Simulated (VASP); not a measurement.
# Cu (Fm-3m) in VASP: single point with r2SCAN+rVV10

Aim: the single point of Cu with r2SCAN+rVV10.

Program: VASP 6.6.1. These are calculated values, not measurements. Logs are shortened: lines on timing, memory, paths and dates and some standing lists are left out, and cuts for length are marked.

## Step 1: The cell of the first run

Symmetry: Fm-3m, No. 225, cubic system. Conventional cell: a = 3.564 Å, b = 3.564 Å, c = 3.564 Å, α = 90.00°, β = 90.00°, γ = 90.00°. Within 3.3 Å of Cu (site symmetry m-3m) lie 12 Cu at 2.52 Å.

## Step 2: Single point, r2SCAN+rVV10

Contents of POSCAR:

```
Cu
1.0
    0.0000000000      1.7817979474      1.7817979474
    1.7817979474      0.0000000000      1.7817979474
    1.7817979474      1.7817979474      0.0000000000
Cu
1
Direct
    0.0000000000      0.0000000000      0.0000000000
```

Contents of INCAR.step1:

```
ALGO = Normal
EDIFF = 1E-5
ENCUT = 660
GGA = PE
GGA_COMPAT = False
ISMEAR = 0
LASPH = True
LCHARG = False
LREAL = False
LWAVE = True
NBANDS = 12
NELM = 120
PREC = Accurate
SIGMA = 0.1
```

Contents of INCAR.step2:

```
ALGO = Normal
BPARAM = 11.95
CPARAM = 0.0093
EDIFF = 1E-6
ENCUT = 660
GGA_COMPAT = False
ISIF = 2
ISMEAR = 0
ISTART = 1
IVDW_NL = 2
LASPH = True
LCHARG = False
LMIXTAU = True
LREAL = False
LUSE_VDW = True
LWAVE = False
METAGGA = R2SCAN
NBANDS = 12
NELM = 120
PREC = Accurate
SIGMA = 0.1
```

Contents of KPOINTS:

```
k-points
0
Gamma
  20 20 20
```

Potentials or basis: VASP PAW PBE potentials, release 64 (Cu).

Run with:

```console
$ cat potpaw_PBE.64/Cu/POTCAR > POTCAR
$ cp INCAR.step1 INCAR
$ mpirun -np 1 vasp_std > vasp.out
$ cp INCAR.step2 INCAR
$ mpirun -np 1 vasp_std > vasp.out
```

OUTCAR:

```text
BPARAM = 11.95
   EDIFF = 1E-6
   ENCUT = 660
   ISIF = 2
   ISMEAR = 0
   ISTART = 1
   IVDW_NL = 2
   LASPH = True
   LREAL = False
   METAGGA = R2SCAN
   NELM = 120
   PREC = Accurate

 ion  position               nearest neighbor table
   1  0.000  0.000  0.000-

  LATTYP: Found a face centered cubic cell.
 ALAT       =     3.5635958948

  Lattice vectors:

 A1 = (   0.0000000000,   1.7817979474,   1.7817979474)
 A2 = (   1.7817979474,   0.0000000000,   1.7817979474)
 A3 = (   1.7817979474,   1.7817979474,   0.0000000000)

Analysis of symmetry for initial positions (statically):
=====================================================================
 Subroutine PRICEL returns:
 Original cell was already a primitive cell.

 Routine SETGRP: Setting up the symmetry group for a
 face centered cubic supercell.

 Subroutine GETGRP returns: Found 48 space group operations
 (whereof 48 operations were pure point group operations)
 out of a pool of 48 trial point group operations.

The static configuration has the point symmetry O_h .

Analysis of symmetry for dynamics (positions and initial velocities):
=====================================================================
 Subroutine PRICEL returns:
 Original cell was already a primitive cell.

 Routine SETGRP: Setting up the symmetry group for a
 face centered cubic supercell.

 Subroutine GETGRP returns: Found 48 space group operations
 (whereof 48 operations were pure point group operations)
 out of a pool of 48 trial point group operations.

The dynamic configuration has the point symmetry O_h .

 Subroutine INISYM returns: Found 48 space group operations
 (whereof 48 operations are pure point group operations),
 and found     1 'primitive' translations

----------------------------------------------------------------------------------------

                                     Primitive cell

  volume of cell :      11.3137

  direct lattice vectors                    reciprocal lattice vectors
     0.000000000  1.781797947  1.781797947    -0.280615432  0.280615432  0.280615432
     1.781797947  0.000000000  1.781797947     0.280615432 -0.280615432  0.280615432
     1.781797947  1.781797947  0.000000000     0.280615432  0.280615432 -0.280615432

  length of vectors
     2.519842823  2.519842823  2.519842823     0.486040185  0.486040185  0.486040185

  position of ions in fractional coordinates (direct lattice)
     0.000000000  0.000000000  0.000000000

  ion indices of the primitive-cell ions
   primitive index   ion index
                 1           1

----------------------------------------------------------------------------------------

 KPOINTS: k-points

Automatic generation of k-mesh.
 Grid dimensions read from file:
 generate k-points for:   20   20   20

 Generating k-lattice:

  Cartesian coordinates                     Fractional coordinates (reciprocal lattice)
    -0.014030772  0.014030772  0.014030772     0.050000000  0.000000000  0.000000000
     0.014030772 -0.014030772  0.014030772     0.000000000  0.050000000  0.000000000
     0.014030772  0.014030772 -0.014030772     0.000000000  0.000000000  0.050000000

  Length of vectors
     0.024302009  0.024302009  0.024302009

  Shift w.r.t. Gamma in fractional coordinates (k-lattice)
     0.000000000  0.000000000  0.000000000

 Subroutine IBZKPT returns following result:
 ===========================================

 Found    256 irreducible k-points:

 Following reciprocal coordinates:
            Coordinates               Weight
  0.000000  0.000000  0.000000      1.000000
  0.050000  0.000000  0.000000      8.000000
  0.100000  0.000000  0.000000      8.000000
  0.150000  0.000000  0.000000      8.000000
  0.200000  0.000000  0.000000      8.000000
  0.250000  0.000000  0.000000      8.000000
[... 16 lines left out ...]
 -0.400000  0.050000  0.000000     24.000000
 -0.350000  0.050000  0.000000     24.000000
 [... further k-points ...]
   k-points           NKPTS =    256   k-points in BZ     NKDIM =    256   number of bands    NBANDS=     12
   number of dos      NEDOS =    301   number of ions     NIONS =      1
   total plane-waves  NPLWV =  13824
   dimension x,y,z NGX =    24 NGY =   24 NGZ =   24
   dimension x,y,z NGXF=    48 NGYF=   48 NGZF=   48
   ions per type =               1
   NGX,Y,Z   is equivalent  to a cutoff of  15.83, 15.83, 15.83 a.u.
   NGXF,Y,Z  is equivalent  to a cutoff of  31.67, 31.67, 31.67 a.u.
 SYSTEM =  unknown system
   PREC   = accura    normal or accurate (medium, high low for compatibility)
   ISTART =      1    job   : 0-new  1-cont  2-samecut
   ICHARG =      0    charge: 1-file 2-atom 10-const
   ISPIN  =      1    spin polarized calculation?
   LNONCOLLINEAR =      F non collinear calculations
   LSORBIT =      F    spin-orbit coupling
   LASPH  =      T    aspherical Exc in radial PAW
   ENCUT  =  660.0 eV  48.51 Ry    6.96 a.u.   5.28  5.28  5.28*2*pi/ulx,y,z
   NELM   =    120;   NELMIN=  2; NELMDL=  0     # of ELM steps
   EDIFF  = 0.1E-05   stopping-criterion for ELM
   LREAL  =      F    real-space projection
   EDIFFG = 0.1E-04   stopping-criterion for IOM
   NSW    =      0    number of steps for IOM
   IBRION =     -1    ionic relax: 0-MD 1-quasi-New 2-CG
   NFREE  =      0    steps in history (QN), initial steepest desc. (CG)
   ISIF   =      2    stress and relaxation
   ISYM   =      2    0-nonsym 1-usesym 2-fastsym
   POTIM  = 0.5000    time-step for ionic-motion
   TEBEG  =    0.0;   TEEND  =   0.0 temperature during run
   PSTRESS=    0.0 pullay stress
   NELECT =      11.0000    total number of electrons
   NUPDOWN=      -1.0000    fix difference up-down
   EMIN   =  10.00;   EMAX   =-10.00  energy-range for DOS
   EFERMI =   0.00;   METHOD = LEGACY
   ISMEAR =     0;   SIGMA  =   0.10  broadening in eV -4-tet -1-fermi 0-gaus
   EFERMI_NEDOS =   21; number of points for ismear=-14 and -15
   IALGO  =     38    algorithm
   IMIX   =      4    mixing-type and parameters
     AMIX     =   0.40;   BMIX     =  1.00
     AMIX_MAG =   1.60;   BMIX_MAG =  1.00
  volume/ion in A,a.u.               =      11.31        76.35
  Fermi-wavevector in a.u.,A,eV,Ry     =   1.621825  3.064804 35.787618  2.630316
  Thomas-Fermi vector in A             =   2.715538
   LORBIT       =      0    0 simple, 1 ext, 2 COOP (PROOUT), +10 PAW based schemes
   METAGGA = R2SCAN    functional components
   LHFCALC =     F    Hartree Fock is set to
   AEXX    =    0.0000 exact exchange contribution
   IVDW_NL    =     2    kernel type
   BPARAM     =11.9500
   IVDW    =     0    specifies the selected vdW correction
   LEPSILON=     F    determine dielectric tensor
   LRPA    =     F    only Hartree local field effects (RPA)
 non-spin polarized calculation
 Gauss-broadening in eV      SIGMA  =   0.10
  energy-cutoff  :      660.00
  volume of cell :       11.31
 maximum number of plane-waves:       448
 NGX is ok and might be reduce to    24

 number of electron      11.0000001 magnetization

 Free energy of the ion-electron system (eV)
  ---------------------------------------------------
  ext. energy  EPLUGINS =         0.00000000
  ---------------------------------------------------
  free energy    TOTEN  =       -10.53911517 eV

  energy without entropy =      -10.53793485  energy(sigma->0) =      -10.53852501

 E-fermi :   7.8860     XC(G=0): -14.0640

 val. band max:        7.8424310800   @ k =   0.4500   0.3000   0.0000
 cond. band min:       7.8873497927   @ k =   0.5000   0.2500   0.1000
 fundamental gap:      0.0449187126
 Fermi energy:         7.8859759047

 k-point     1 :       0.0000    0.0000    0.0000
  band No.  band energies     occupation
      1      -2.1090      2.00000
      2       4.6522      2.00000
      3       4.6522      2.00000
      4       4.6522      2.00000
      5       5.5261      2.00000
      6       5.5261      2.00000
      7      31.6469      0.00000
      8      35.0246      0.00000
      9      35.0246      0.00000
     10      35.0246      0.00000
     11      37.4512      0.00000
     12      37.4512      0.00000

 k-point     2 :       0.0500    0.0000    0.0000
  band No.  band energies     occupation
      1      -2.0112      2.00000
      2       4.6302      2.00000
      3       4.6711      2.00000
      4       4.6711      2.00000
      5       5.5183      2.00000
      6       5.5183      2.00000
      7      31.1951      0.00000
      8      33.6124      0.00000
      9      34.6804      0.00000
     10      34.6804      0.00000
     11      37.9287      0.00000
     12      37.9287      0.00000

 k-point     3 :       0.1000    0.0000    0.0000
  band No.  band energies     occupation
      1      -1.7207      2.00000
      2       4.5694      2.00000
      3       4.7217      2.00000
      4       4.7217      2.00000
      5       5.5011      2.00000
      6       5.5011      2.00000
      7      29.2690      0.00000
      8      32.6849      0.00000
      9      34.0356      0.00000
     10      34.0356      0.00000
     11      38.9329      0.00000
     12      38.9329      0.00000

 k-point     4 :       0.1500    0.0000    0.0000
  band No.  band energies     occupation
      1      -1.2465      2.00000
      2       4.4846      2.00000
      3       4.7834      2.00000
      4       4.7834      2.00000
      5       5.4935      2.00000
      6       5.4935      2.00000
      7      26.6129      0.00000
      8      32.3581      0.00000
      9      33.4048      0.00000
     10      33.4048      0.00000
     11      39.4247      0.00000
     12      39.8546      0.00000

 k-point     5 :       0.2000    0.0000    0.0000
  band No.  band energies     occupation
      1      -0.6071      2.00000
      2       4.4016      2.00000
      3       4.8226      2.00000
      4       4.8226      2.00000
      5       5.5266      2.00000
      6       5.5266      2.00000
      7      23.8984      0.00000
      8      32.0384      0.00000
      9      32.8673      0.00000
     10      32.8673      0.00000
     11      39.4416      0.00000
     12      39.5177      0.00000
[... 228 lines left out ...]
      1       2.4779      2.00000
      2       4.5660      2.00000
      3       4.6352      2.00000
      4       5.7509      2.00000
      5       6.1554      2.00000
      6       7.1500      2.00000
      7      12.2193      0.00000
      8      29.4309      0.00000
      9      30.8892      0.00000
     10      31.0575      0.00000
     11      35.5720      0.00000
     12      35.7546      0.00000

 k-point    22 :      -0.4500    0.0500    0.0000
  band No.  band energies     occupation
      1       2.4606      2.00000
      2       4.5750      2.00000
      3       4.6356      2.00000
      4       5.7285      2.00000
      5       6.1156      2.00000
      6       7.0297      2.00000
      7      12.4600      0.00000
      8      29.2127      0.00000
      9      30.9760      0.00000
     10      31.4323      0.00000
     11      35.1567      0.00000
     12      36.0318      0.00000

 k-point    23 :      -0.4000    0.0500    0.0000
  band No.  band energies     occupation
      1       2.3157      2.00000
      2       4.6107      2.00000
      3       4.6620      2.00000
      4       5.3937      2.00000
      5       6.0188      2.00000
      6       6.5097      2.00000
      7      13.8482      0.00000
      8      29.0690      0.00000
      9      31.1537      0.00000
     10      32.1366      0.00000
     11      34.9496      0.00000
     12      36.4385      0.00000

 k-point    24 :      -0.3500    0.0500    0.0000
  band No.  band energies     occupation
      1       1.9510      2.00000
      2       4.6671      2.00000
      3       4.7108      2.00000
      4       4.8349      2.00000
      5       5.8781      2.00000
      6       6.1841      2.00000
      7      15.7962      0.00000
      8      29.0392      0.00000
      9      31.5339      0.00000
     10      32.9217      0.00000
     11      35.0187      0.00000
     12      36.9241      0.00000

 [... further k-points ...]

------------------------ aborting loop because EDIFF is reached ----------------------------------------

  FORCE on cell =-STRESS in cart. coord.  units (eV):
  Direction    XX          YY          ZZ          XY          YZ          ZX
  --------------------------------------------------------------------------------------
  -------------------------------------------------------------------------------------
  Total        0.0352359      0.0352359      0.0352359      0.0000000     -0.0000000      0.0000000
  in kB        4.9898921      4.9898921      4.9898921      0.0000000     -0.0000000      0.0000000
  external PRESSURE =       4.9898921 kB  Pullay stress =       0.0000000 kB

 VOLUME and BASIS-vectors are now :
 -----------------------------------------------------------------------------
  energy-cutoff  :      660.00
  volume of cell :       11.31
      direct lattice vectors                 reciprocal lattice vectors
     0.000000000  1.781797947  1.781797947    -0.280615432  0.280615432  0.280615432
     1.781797947  0.000000000  1.781797947     0.280615432 -0.280615432  0.280615432
     1.781797947  1.781797947  0.000000000     0.280615432  0.280615432 -0.280615432

 POSITION                                       TOTAL-FORCE (eV/Angst)
 -----------------------------------------------------------------------------------
      0.00000      0.00000      0.00000        -0.000000      0.000000     -0.000000
 -----------------------------------------------------------------------------------
    total drift:                               -0.000000      0.000000     -0.000000

  FREE ENERGIE OF THE ION-ELECTRON SYSTEM (eV)
  ---------------------------------------------------
  free  energy   TOTEN  =       -10.5391151731 eV

  energy  without entropy=      -10.5379348542  energy(sigma->0) =      -10.53852501
```

It took 3.3 min on 1 thread of Intel Xeon 8481C, shared host; peak memory 0.25 GiB.

Results:

- Free energy: -10.5391 eV
- Pressure: 0.5 GPa
- Band gap on the k mesh: zero (an odd number of electrons rules out a gap without spin polarisation)

Levels at points of the mesh, in eV from the Fermi level:
```
           k point  band 4  band 5  band 6  band 7  band 8  band 9
(0.00, 0.00, 0.00)   -3.23   -2.36   -2.36   23.76   27.14   27.14
(0.50, 0.00, 0.00)   -1.73   -1.73   -1.16    4.23   22.24   23.87
(0.50, 0.50, 0.00)   -1.57   -1.57    1.57    7.77   14.13   14.13
```

Caveat: the PAW data sets were made with another functional, which shifts forces and pressure a little.

The gap in the log of VASP goes by the Fermi energy; the results here count the filled bands.